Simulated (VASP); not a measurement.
# SnSe2 in VASP: relaxation of the atoms with PBE+D3(BJ)

Aim: the relaxation of the atoms of SnSe2 with PBE+D3(BJ).

All numbers are computed with VASP 6.6.1; they aren't measurements. Logs are shortened: lines on timing, memory, paths and dates and some standing lists are left out, and cuts for length are marked.

## (1) The cell of the first run

The cell holds a slab with vacuum, 3 atoms: a = 3.748 Å, b = 3.748 Å, c = 32.000 Å, α = 90.00°, β = 90.00°, γ = 120.00°.

## (2) Relaxation of the atoms, PBE+D3(BJ) (biaxial strain -0.020)

File INCAR:

```
SYSTEM = SnSe2
ALGO = Normal
DIPOL = 0.5 0.5 0.500
EDIFF = 1E-7
EDIFFG = -0.01
ENCUT = 450
GGA = PE
GGA_COMPAT = .False.
IBRION = 2
IDIPOL = 3
ISIF = 2
ISMEAR = 0
IVDW = 12
LASPH = .True.
LCHARG = .False.
LDIPOL = .True.
LREAL = .False.
LWAVE = .False.
NELM = 120
NELMDL = -8
NELMIN = 4
NSW = 60
PREC = Accurate
SIGMA = 0.02
```

File KPOINTS:

```
k-points
0
Gamma
  9 9 1
  0 0 0
```

File POSCAR:

```
SnSe2
1.0
    3.7482396648      0.0000000000      0.0000000000
   -1.8741198324      3.2460707692      0.0000000000
    0.0000000000      0.0000000000     32.0000000000
Sn Se
1 2
Direct
    0.0000000000      0.0000000000      0.5000000000
    0.3333333333      0.6666666667      0.5500189965
    0.6666666667      0.3333333333      0.4499810035
```

Potentials or basis: VASP PAW PBE potentials, release 64 (Sn_d, Se).

Run with:

```bash
$ cat potpaw_PBE.64/Sn_d/POTCAR potpaw_PBE.64/Se/POTCAR > POTCAR
$ mpirun -np 1 vasp_std > vasp.out
```

OUTCAR:

```text
SYSTEM = SnSe2
   EDIFF = 1E-7
   EDIFFG = -0.01
   ENCUT = 450
   GGA = PE
   IBRION = 2
   ISIF = 2
   ISMEAR = 0
   IVDW = 12
   LASPH = .True.
   LREAL = .False.
   NELM = 120
   NELMDL = -8
   NELMIN = 4
   NSW = 60
   PREC = Accurate
 IVDW          = 12

 ion  position               nearest neighbor table
   1  0.000  0.000  0.500-   2 2.69   3 2.69   3 2.69   2 2.69   3 2.69   2 2.69
   2  0.333  0.667  0.550-   1 2.69   1 2.69   1 2.69
   3  0.667  0.333  0.450-   1 2.69   1 2.69   1 2.69

  LATTYP: Found a hexagonal cell.
 ALAT       =     3.7482396648
 C/A-ratio  =     8.5373409551

  Lattice vectors:

 A1 = (   3.7482396648,   0.0000000000,   0.0000000000)
 A2 = (  -1.8741198324,   3.2460707692,   0.0000000000)
 A3 = (   0.0000000000,   0.0000000000,  32.0000000000)

Analysis of symmetry for initial positions (statically):
=====================================================================
 Subroutine PRICEL returns:
 Original cell was already a primitive cell.

 Routine SETGRP: Setting up the symmetry group for a
 hexagonal supercell.

 Subroutine GETGRP returns: Found 12 space group operations
 (whereof 12 operations were pure point group operations)
 out of a pool of 24 trial point group operations.

The static configuration has the point symmetry D_3d.

Analysis of symmetry for dynamics (positions and initial velocities):
=====================================================================
 Subroutine PRICEL returns:
 Original cell was already a primitive cell.

 Routine SETGRP: Setting up the symmetry group for a
 hexagonal supercell.

 Subroutine GETGRP returns: Found 12 space group operations
 (whereof 12 operations were pure point group operations)
 out of a pool of 24 trial point group operations.

The dynamic configuration has the point symmetry D_3d.

 Subroutine INISYM returns: Found 12 space group operations
 (whereof 12 operations are pure point group operations),
 and found     1 'primitive' translations

----------------------------------------------------------------------------------------

                                     Primitive cell

  volume of cell :     389.3456

  direct lattice vectors                    reciprocal lattice vectors
     3.748239665  0.000000000  0.000000000     0.266791905  0.154032378  0.000000000
    -1.874119832  3.246070769  0.000000000     0.000000000  0.308064756  0.000000000
     0.000000000  0.000000000 32.000000000     0.000000000  0.000000000  0.031250000

  length of vectors
     3.748239665  3.748239665 32.000000000     0.308064756  0.308064756  0.031250000

  position of ions in fractional coordinates (direct lattice)
     0.000000000  0.000000000  0.500000000
     0.333333333  0.666666667  0.550018997
     0.666666667  0.333333333  0.449981003

  ion indices of the primitive-cell ions
   primitive index   ion index
                 1           1
                 2           2
                 3           3

----------------------------------------------------------------------------------------

 KPOINTS: k-points

Automatic generation of k-mesh.
 Grid dimensions read from file:
 generate k-points for:    9    9    1

 Generating k-lattice:

  Cartesian coordinates                     Fractional coordinates (reciprocal lattice)
     0.029643545  0.017114709  0.000000000     0.111111111  0.000000000  0.000000000
     0.000000000  0.034229417  0.000000000     0.000000000  0.111111111  0.000000000
     0.000000000  0.000000000  0.031250000     0.000000000  0.000000000  1.000000000

  Length of vectors
     0.034229417  0.034229417  0.031250000

  Shift w.r.t. Gamma in fractional coordinates (k-lattice)
     0.000000000  0.000000000  0.000000000

 Subroutine IBZKPT returns following result:
 ===========================================

 Found     12 irreducible k-points:

 Following reciprocal coordinates:
            Coordinates               Weight
  0.000000  0.000000  0.000000      1.000000
  0.111111 -0.000000  0.000000      6.000000
  0.222222  0.000000  0.000000      6.000000
  0.333333  0.000000  0.000000      6.000000
  0.444444  0.000000  0.000000      6.000000
  0.111111  0.111111  0.000000      6.000000
  0.222222  0.111111  0.000000     12.000000
  0.333333  0.111111  0.000000     12.000000
  0.444444  0.111111  0.000000      6.000000
  0.222222  0.222222  0.000000      6.000000
  0.333333  0.222222  0.000000     12.000000
  0.333333  0.333333  0.000000      2.000000
   k-points           NKPTS =     12   k-points in BZ     NKDIM =     12   number of bands    NBANDS=     17
   number of dos      NEDOS =    301   number of ions     NIONS =      3
   total plane-waves  NPLWV = 175616
   dimension x,y,z NGX =    28 NGY =   28 NGZ =  224
   dimension x,y,z NGXF=    56 NGYF=   56 NGZF=  448
   ions per type =               1   2
   NGX,Y,Z   is equivalent  to a cutoff of  12.42, 12.42, 11.64 a.u.
   NGXF,Y,Z  is equivalent  to a cutoff of  24.84, 24.84, 23.27 a.u.
 SYSTEM =  SnSe2
   PREC   = accura    normal or accurate (medium, high low for compatibility)
   ISTART =      0    job   : 0-new  1-cont  2-samecut
   ICHARG =      2    charge: 1-file 2-atom 10-const
   ISPIN  =      1    spin polarized calculation?
   LNONCOLLINEAR =      F non collinear calculations
   LSORBIT =      F    spin-orbit coupling
   LASPH  =      T    aspherical Exc in radial PAW
   ENCUT  =  450.0 eV  33.07 Ry    5.75 a.u.   6.48  6.48 55.35*2*pi/ulx,y,z
   NELM   =    120;   NELMIN=  4; NELMDL= -8     # of ELM steps
   EDIFF  = 0.1E-06   stopping-criterion for ELM
   LREAL  =      F    real-space projection
   EDIFFG = -.1E-01   stopping-criterion for IOM
   NSW    =     60    number of steps for IOM
   IBRION =      2    ionic relax: 0-MD 1-quasi-New 2-CG
   NFREE  =      1    steps in history (QN), initial steepest desc. (CG)
   ISIF   =      2    stress and relaxation
   ISYM   =      2    0-nonsym 1-usesym 2-fastsym
   POTIM  = 0.5000    time-step for ionic-motion
   TEBEG  =    0.0;   TEEND  =   0.0 temperature during run
   PSTRESS=    0.0 pullay stress
   NELECT =      26.0000    total number of electrons
   NUPDOWN=      -1.0000    fix difference up-down
   EMIN   =  10.00;   EMAX   =-10.00  energy-range for DOS
   EFERMI =   0.00;   METHOD = LEGACY
   ISMEAR =     0;   SIGMA  =   0.02  broadening in eV -4-tet -1-fermi 0-gaus
   EFERMI_NEDOS =   21; number of points for ismear=-14 and -15
   IALGO  =     38    algorithm
   IMIX   =      4    mixing-type and parameters
     AMIX     =   0.40;   BMIX     =  1.00
     AMIX_MAG =   1.60;   BMIX_MAG =  1.00
  volume/ion in A,a.u.               =     129.78       875.81
  Fermi-wavevector in a.u.,A,eV,Ry     =   0.664183  1.255123  6.002054  0.441139
  Thomas-Fermi vector in A             =   1.737791
   LORBIT       =      0    0 simple, 1 ext, 2 COOP (PROOUT), +10 PAW based schemes
   GGA     = PE    functional components
   LHFCALC =     F    Hartree Fock is set to
   AEXX    =    0.0000 exact exchange contribution
   IVDW    =    12    specifies the selected vdW correction
   LEPSILON=     F    determine dielectric tensor
   LRPA    =     F    only Hartree local field effects (RPA)
 conjugate gradient relaxation of ions
 non-spin polarized calculation
 Gauss-broadening in eV      SIGMA  =   0.02
  energy-cutoff  :      450.00
  volume of cell :      389.35
 maximum number of plane-waves:      8507
 NGX is ok and might be reduce to    28
   NGX = 13   NGY = 13   NGZ =111

--------------------------------------- Ionic step        1  -------------------------------------------

 number of electron      26.0000003 magnetization

 Free energy of the ion-electron system (eV)
  ---------------------------------------------------
  ext. energy  EPLUGINS =         0.00000000
  ---------------------------------------------------
  free energy    TOTEN  =       -11.78790077 eV

  energy without entropy =      -11.78790077  energy(sigma->0) =      -11.78790077

------------------------ aborting loop because EDIFF is reached ----------------------------------------

 Edisp (eV)   -0.79007

 E8    (eV) :    -0.3687

  FORCE on cell =-STRESS in cart. coord.  units (eV):
  Direction    XX          YY          ZZ          XY          YZ          ZX
  --------------------------------------------------------------------------------------
  -------------------------------------------------------------------------------------
  Total       1.65771     1.65771     0.85187    -0.00000     0.00000     0.00000
  in kB       6.82157     6.82157     3.50549    -0.00000     0.00000     0.00000
  external pressure =        5.72 kB  Pullay stress =        0.00 kB
[... 63 lines left out ...]
  energy  without entropy=      -12.5831355172  energy(sigma->0) =      -12.58313552

--------------------------------------- Ionic step        3  -------------------------------------------

 number of electron      26.0000002 magnetization

 dipolmoment           0.000000      0.000000     -0.000000 electrons x Angstroem

 Free energy of the ion-electron system (eV)
  ---------------------------------------------------
  ext. energy  EPLUGINS =         0.00000000
  ---------------------------------------------------
  free energy    TOTEN  =       -11.79917330 eV

  energy without entropy =      -11.79917330  energy(sigma->0) =      -11.79917330

 E-fermi :  -3.6223     XC(G=0):  -2.2117

 val. band max:       -3.7689244893   @ k =   0.1111  -0.0000   0.0000
 cond. band min:      -3.0481161783   @ k =   0.4444   0.0000   0.0000
 fundamental gap:      0.7208083110
 Fermi energy:        -3.6223084624

 k-point     1 :       0.0000    0.0000    0.0000
  band No.  band energies     occupation
      1     -25.0777      2.00000
      2     -25.0777      2.00000
      3     -25.0269      2.00000
      4     -25.0162      2.00000
      5     -25.0162      2.00000
      6     -17.5954      2.00000
[... 9 lines left out ...]
     16       0.9347      0.00000
     17       0.9347      0.00000
[... 205 lines left out ...]
      3     -25.0230      2.00000
      4     -25.0230      2.00000
      5     -24.9905      2.00000
      6     -15.5652      2.00000
[... 9 lines left out ...]
     16       1.1631      0.00000
     17       2.7366      0.00000

------------------------ aborting loop because EDIFF is reached ----------------------------------------

 vacuum level on the upper side and lower side of the slab       (xc-potential included)        -0.084        -0.084

 Edisp (eV)   -0.78558

 E8    (eV) :    -0.3665

  FORCE on cell =-STRESS in cart. coord.  units (eV):
  Direction    XX          YY          ZZ          XY          YZ          ZX
  --------------------------------------------------------------------------------------
  -------------------------------------------------------------------------------------
  Total       1.31616     1.31616    -0.03705     0.00000     0.00000     0.00000
  in kB       5.41605     5.41605    -0.15245     0.00000     0.00000     0.00000
  external pressure =        3.56 kB  Pullay stress =        0.00 kB
[... 18 lines left out ...]
  FREE ENERGIE OF THE ION-ELECTRON SYSTEM (eV)
  ---------------------------------------------------
  free  energy   TOTEN  =       -12.5847549677 eV

  energy  without entropy=      -12.5847549677  energy(sigma->0) =      -12.58475497

 reached required accuracy - stopping structural energy minimisation

 vacuum level on the upper side and lower side of the slab         1.929         1.929
```

Wall time 6.5 min (1 thread of AMD EPYC 7R43 (Zen 3), shared host); peak memory 0.43 GiB.

What came out:

```yaml
Free_energy: -12.5848 eV
Energy_gained_by_relaxing: 2.3 meV/atom
Ionic_steps: 3
Largest_force_after_relaxing: 0.009 eV/Å
Band_gap_on_the_k_mesh: 0.72 eV (least direct gap 1.14 eV)
Dispersion_energy_per_atom: -0.262 eV
```

Forces on the atoms (eV/Å):
```
Sn   0.000  0.000  0.000
Se   0.000  0.000 -0.009
Se   0.000  0.000  0.009
```

The path:
| step | energy change (eV) | largest force (eV/Å) | pressure (GPa) |
| --- | --- | --- | --- |
| 1 | 0.0000 | 0.2688 | 0.57 |
| 2 | -0.0052 | 0.1311 | 0.46 |
| 3 | -0.0068 | 0.0090 | 0.36 |

Final structure:
```yaml
crystal:
  lattice:
    - [3.74824, 0.00000, 0.00000]
    - [-1.87412, 3.24607, 0.00000]
    - [0.00000, 0.00000, 32.00000]
  atoms:
    - { symbol: Sn, position: [0.00000, 0.00000, 0.50000] }
    - { symbol: Se, position: [0.33333, 0.66667, 0.55085] }
    - { symbol: Se, position: [0.66667, 0.33333, 0.44915] }
```

Caveat: the cell differs from its parent crystal (biaxial strain -0.020); semilocal functionals underestimate gaps, and a narrow one can read as zero; spin-orbit coupling is left out, which moves the levels of the heavy elements.
